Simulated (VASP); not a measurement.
# PbS2 (R3m) in VASP: further runs, part 2 of 2

VASP 6.6.1. Earlier steps stand in the parts before.

## 4. Single point, r2SCAN

POSCAR reads:

```
PbS2
1.0
    1.9156248489      1.1059865221      5.4056713763
   -1.9156248489      1.1059865221      5.4056713763
    0.0000000000     -2.2119730443      5.4056713763
Pb S
1 2
Direct
   -0.0012367131     -0.0012367131     -0.0012367131
    0.4378043362      0.4378043362      0.4378043362
    0.2300990436      0.2300990436      0.2300990436
```

INCAR.step1 reads:

```
  PREC = Accurate
  ENCUT = 550
  ISMEAR = -1
  SIGMA = 0.02
  LREAL = F
  LASPH = T
  NELM = 120
  NBANDS = 20
  GGA = PE
  ALGO = Normal
  EDIFF = 1E-5
  LWAVE = T
  LCHARG = F
  GGA_COMPAT = F
```

INCAR.step2 reads:

```
  PREC = Accurate
  ENCUT = 550
  EDIFF = 1E-6
  ISMEAR = -1
  SIGMA = 0.02
  LREAL = F
  LASPH = T
  NELM = 120
  ALGO = Normal
  ISIF = 2
  LWAVE = F
  LCHARG = F
  METAGGA = R2SCAN
  LMIXTAU = T
  NBANDS = 20
  ISTART = 1
  GGA_COMPAT = F
```

KPOINTS reads:

```
regular mesh
0
Gamma
  6 6 6
```

Potentials or basis: VASP PAW PBE potentials, release 64 (Pb_d, S).

Launch:

```
> cat potpaw_PBE.64/Pb_d/POTCAR potpaw_PBE.64/S/POTCAR > POTCAR
> cp INCAR.step1 INCAR
> mpirun -np 1 vasp_std > vasp.out
> cp INCAR.step2 INCAR
> mpirun -np 1 vasp_std > vasp.out
```

OUTCAR:

```text
PREC = Accurate
   ENCUT = 550
   EDIFF = 1E-6
   ISMEAR = -1
   LREAL = F
   LASPH = T
   NELM = 120
   ISIF = 2
   METAGGA = R2SCAN
   ISTART = 1

 ion  position               nearest neighbor table
   1  0.999  0.999  0.999-   3 2.76   3 2.76   3 2.76   2 2.80   2 2.80   2 2.80
   2  0.438  0.438  0.438-   1 2.80   1 2.80   1 2.80
   3  0.230  0.230  0.230-   1 2.76   1 2.76   1 2.76

  LATTYP: Found a trigonal (rhomboedric) cell.
 ALAT       =     5.8407283602
 COS(alpha) =     0.7848621113

  Lattice vectors:

 A1 = (   1.9156248489,   1.1059865221,   5.4056713763)
 A2 = (  -1.9156248489,   1.1059865221,   5.4056713763)
 A3 = (   0.0000000000,  -2.2119730443,   5.4056713763)

Analysis of symmetry for initial positions (statically):
=====================================================================
 Subroutine PRICEL returns:
 Original cell was already a primitive cell.

 Routine SETGRP: Setting up the symmetry group for a
 trigonal (rhombohedral) supercell.

 Subroutine GETGRP returns: Found  6 space group operations
 (whereof  6 operations were pure point group operations)
 out of a pool of 12 trial point group operations.

The static configuration has the point symmetry C_3v.

Analysis of symmetry for dynamics (positions and initial velocities):
=====================================================================
 Subroutine PRICEL returns:
 Original cell was already a primitive cell.

 Routine SETGRP: Setting up the symmetry group for a
 trigonal (rhombohedral) supercell.

 Subroutine GETGRP returns: Found  6 space group operations
 (whereof  6 operations were pure point group operations)
 out of a pool of 12 trial point group operations.

The dynamic configuration has the point symmetry C_3v.

 Subroutine INISYM returns: Found  6 space group operations
 (whereof  6 operations are pure point group operations),
 and found     1 'primitive' translations

----------------------------------------------------------------------------------------

                                     Primitive cell

  volume of cell :      68.7165

  direct lattice vectors                    reciprocal lattice vectors
     1.915624849  1.105986522  5.405671376     0.261011440  0.150695025  0.061663633
    -1.915624849  1.105986522  5.405671376    -0.261011440  0.150695025  0.061663633
     0.000000000 -2.211973044  5.405671376     0.000000000 -0.301390050  0.061663633

  length of vectors
     5.840728360  5.840728360  5.840728360     0.307633493  0.307633493  0.307633493

  position of ions in fractional coordinates (direct lattice)
     0.998763287  0.998763287  0.998763287
     0.437804336  0.437804336  0.437804336
     0.230099044  0.230099044  0.230099044

  ion indices of the primitive-cell ions
   primitive index   ion index
                 1           1
                 2           2
                 3           3

----------------------------------------------------------------------------------------

 KPOINTS: regular mesh

Automatic generation of k-mesh.
 Grid dimensions read from file:
 generate k-points for:    6    6    6

 Generating k-lattice:

  Cartesian coordinates                     Fractional coordinates (reciprocal lattice)
     0.043501907  0.025115838  0.010277272     0.166666667  0.000000000 -0.000000000
    -0.043501907  0.025115838  0.010277272     0.000000000  0.166666667 -0.000000000
     0.000000000 -0.050231675  0.010277272    -0.000000000 -0.000000000  0.166666667

  Length of vectors
     0.051272249  0.051272249  0.051272249

  Shift w.r.t. Gamma in fractional coordinates (k-lattice)
     0.000000000  0.000000000  0.000000000

 Subroutine IBZKPT returns following result:
 ===========================================

 Found     32 irreducible k-points:

 Following reciprocal coordinates:
            Coordinates               Weight
  0.000000  0.000000  0.000000      1.000000
  0.166667 -0.000000 -0.000000      6.000000
  0.333333 -0.000000 -0.000000      6.000000
  0.500000  0.000000 -0.000000      3.000000
  0.166667  0.166667 -0.000000      6.000000
  0.333333  0.166667 -0.000000     12.000000
[... 16 lines left out ...]
  0.500000  0.500000  0.166667      6.000000
 -0.333333  0.500000  0.166667     12.000000
 [... further k-points ...]
   k-points           NKPTS =     32   k-points in BZ     NKDIM =     32   number of bands    NBANDS=     20
   number of dos      NEDOS =    301   number of ions     NIONS =      3
   total plane-waves  NPLWV = 110592
   dimension x,y,z NGX =    48 NGY =   48 NGZ =   48
   dimension x,y,z NGXF=    96 NGYF=   96 NGZF=   96
   ions per type =               1   2
   NGX,Y,Z   is equivalent  to a cutoff of  13.66, 13.66, 13.66 a.u.
   NGXF,Y,Z  is equivalent  to a cutoff of  27.32, 27.32, 27.32 a.u.
 SYSTEM =  unknown system
   PREC   = accura    normal or accurate (medium, high low for compatibility)
   ISTART =      1    job   : 0-new  1-cont  2-samecut
   ICHARG =      0    charge: 1-file 2-atom 10-const
   ISPIN  =      1    spin polarized calculation?
   LNONCOLLINEAR =      F non collinear calculations
   LSORBIT =      F    spin-orbit coupling
   LASPH  =      T    aspherical Exc in radial PAW
   ENCUT  =  550.0 eV  40.42 Ry    6.36 a.u.  11.17 11.17 11.17*2*pi/ulx,y,z
   NELM   =    120;   NELMIN=  2; NELMDL=  0     # of ELM steps
   EDIFF  = 0.1E-05   stopping-criterion for ELM
   LREAL  =      F    real-space projection
   EDIFFG = 0.1E-04   stopping-criterion for IOM
   NSW    =      0    number of steps for IOM
   IBRION =     -1    ionic relax: 0-MD 1-quasi-New 2-CG
   NFREE  =      0    steps in history (QN), initial steepest desc. (CG)
   ISIF   =      2    stress and relaxation
   ISYM   =      2    0-nonsym 1-usesym 2-fastsym
   POTIM  = 0.5000    time-step for ionic-motion
   TEBEG  =    0.0;   TEEND  =   0.0 temperature during run
   PSTRESS=    0.0 pullay stress
   NELECT =      26.0000    total number of electrons
   NUPDOWN=      -1.0000    fix difference up-down
   EMIN   =  10.00;   EMAX   =-10.00  energy-range for DOS
   EFERMI =   0.00;   METHOD = LEGACY
   ISMEAR =    -1;   SIGMA  =   0.02  broadening in eV -4-tet -1-fermi 0-gaus
   EFERMI_NEDOS =   21; number of points for ismear=-14 and -15
   IALGO  =     38    algorithm
   IMIX   =      4    mixing-type and parameters
     AMIX     =   0.40;   BMIX     =  1.00
     AMIX_MAG =   1.60;   BMIX_MAG =  1.00
  volume/ion in A,a.u.               =      22.91       154.57
  Fermi-wavevector in a.u.,A,eV,Ry     =   1.184074  2.237576 19.075797  1.402031
  Thomas-Fermi vector in A             =   2.320296
   LORBIT       =      0    0 simple, 1 ext, 2 COOP (PROOUT), +10 PAW based schemes
   METAGGA = R2SCAN    functional components
   LHFCALC =     F    Hartree Fock is set to
   AEXX    =    0.0000 exact exchange contribution
   IVDW    =     0    specifies the selected vdW correction
   LEPSILON=     F    determine dielectric tensor
   LRPA    =     F    only Hartree local field effects (RPA)
 non-spin polarized calculation
  energy-cutoff  :      550.00
  volume of cell :       68.72
 maximum number of plane-waves:      2037
 NGX is ok and might be reduce to    48
   NGX = 23   NGY = 23   NGZ = 23

 number of electron      26.0000000 magnetization

 Free energy of the ion-electron system (eV)
  ---------------------------------------------------
  ext. energy  EPLUGINS =         0.00000000
  ---------------------------------------------------
  free energy    TOTEN  =       -71.92612828 eV

  energy without entropy =      -71.92262447  energy(sigma->0) =      -71.92437637

 E-fermi :   5.4714     XC(G=0): -10.5425

 val. band max:        5.4566450911   @ k =   0.3333   0.1667  -0.0000
 cond. band min:       5.4989524243   @ k =  -0.1667   0.1667   0.1667
 fundamental gap:      0.0423073332
 Fermi energy:         5.4714261415

 k-point     1 :       0.0000    0.0000    0.0000
  band No.  band energies     occupation
      1     -11.9516      2.00000
      2     -11.9516      2.00000
      3     -11.8671      2.00000
      4     -11.8325      2.00000
      5     -11.8325      2.00000
      6      -9.4126      2.00000
[... 12 lines left out ...]
     19      14.3654      0.00000
[... 513 lines left out ...]
      4     -11.8519      2.00000
      5     -11.7794      2.00000
      6      -7.2741      2.00000
[... 12 lines left out ...]
     19      14.6546      0.00000
     20      15.2546      0.00000

 [... further k-points ...]

------------------------ aborting loop because EDIFF is reached ----------------------------------------

  FORCE on cell =-STRESS in cart. coord.  units (eV):
  Direction    XX          YY          ZZ          XY          YZ          ZX
  --------------------------------------------------------------------------------------
  -------------------------------------------------------------------------------------
  Total        0.3326727      0.3326727      0.5376140      0.0000000     -0.0000000      0.0000000
  in kB        7.7565142      7.7565142     12.5348748      0.0000000     -0.0000000      0.0000000
  external PRESSURE =       9.3493011 kB  Pullay stress =       0.0000000 kB

 VOLUME and BASIS-vectors are now :
 -----------------------------------------------------------------------------
  energy-cutoff  :      550.00
  volume of cell :       68.72
      direct lattice vectors                 reciprocal lattice vectors
     1.915624849  1.105986522  5.405671376     0.261011440  0.150695025  0.061663633
    -1.915624849  1.105986522  5.405671376    -0.261011440  0.150695025  0.061663633
     0.000000000 -2.211973044  5.405671376     0.000000000 -0.301390050  0.061663633

 POSITION                                       TOTAL-FORCE (eV/Angst)
 -----------------------------------------------------------------------------------
      0.00000     -0.00000     16.19696         0.000000     -0.000000      0.036773
      0.00000     -0.00000      7.09988         0.000000      0.000000     -0.092926
      0.00000     -0.00000      3.73152         0.000000     -0.000000      0.056153
 -----------------------------------------------------------------------------------
    total drift:                                0.000000      0.000000      0.000263

  FREE ENERGIE OF THE ION-ELECTRON SYSTEM (eV)
  ---------------------------------------------------
  free  energy   TOTEN  =       -71.9261282776 eV

  energy  without entropy=      -71.9226244674  energy(sigma->0) =      -71.92437637
```

It took 6.9 min on 1 thread of AMD EPYC 7R43 (Zen 3), shared host; peak memory 0.32 GiB.

Results:

| Item | Value |
| --- | --- |
| Free energy | -71.9261 eV |
| Pressure | 0.9 GPa |
| Largest force | 0.093 eV/Å |
| Band gap on the k mesh | zero (band 13 reaches 5.91 eV, above the bottom of band 14 at 4.82 eV) |

Forces on the atoms (eV/Å):
```
Pb   0.000  0.000  0.037
S    0.000  0.000 -0.093
S    0.000  0.000  0.056
```

Stress tensor (GPa, compression positive):
```
0.78 0.00 0.00
0.00 0.78 0.00
0.00 0.00 1.25
```

Caveat: the PAW data sets were made with another functional, which shifts forces and pressure a little; spin-orbit coupling is left out, which moves the levels of the heavy elements.

## 5. Summary

```csv
level,cutoff (eV),smearing,gap on the mesh (eV),pressure (GPa),largest force (eV/Å)
PBE+D4,500,fermi-dirac 0.02 eV,none,-0.2,0.20
PBE,500,methfessel-paxton 0.5 eV,none,2.4,0.20
r2SCAN,550,fermi-dirac 0.02 eV,none,0.9,0.09
```

Alike in all rows: task single point; potentials or basis VASP PAW PBE potentials, release 64 (Pb_d, S); no spin polarisation; cell as given; k mesh 6 × 6 × 6.

Every run on the cell as given and a fine mesh finds a metal. The pressure there spans -0.2 GPa (PBE+D4) to 2.4 GPa (PBE); a positive pressure means that this level wants a larger cell, a negative one a smaller.

Caveats: spin-orbit coupling is left out, which moves the levels of the heavy elements; pairwise dispersion overbinds metals, which lowers pressure and volume (some runs); the PAW data sets were made with another functional, which shifts forces and pressure a little (some runs).

Absolute energies hang on the potentials; compare differences alone.
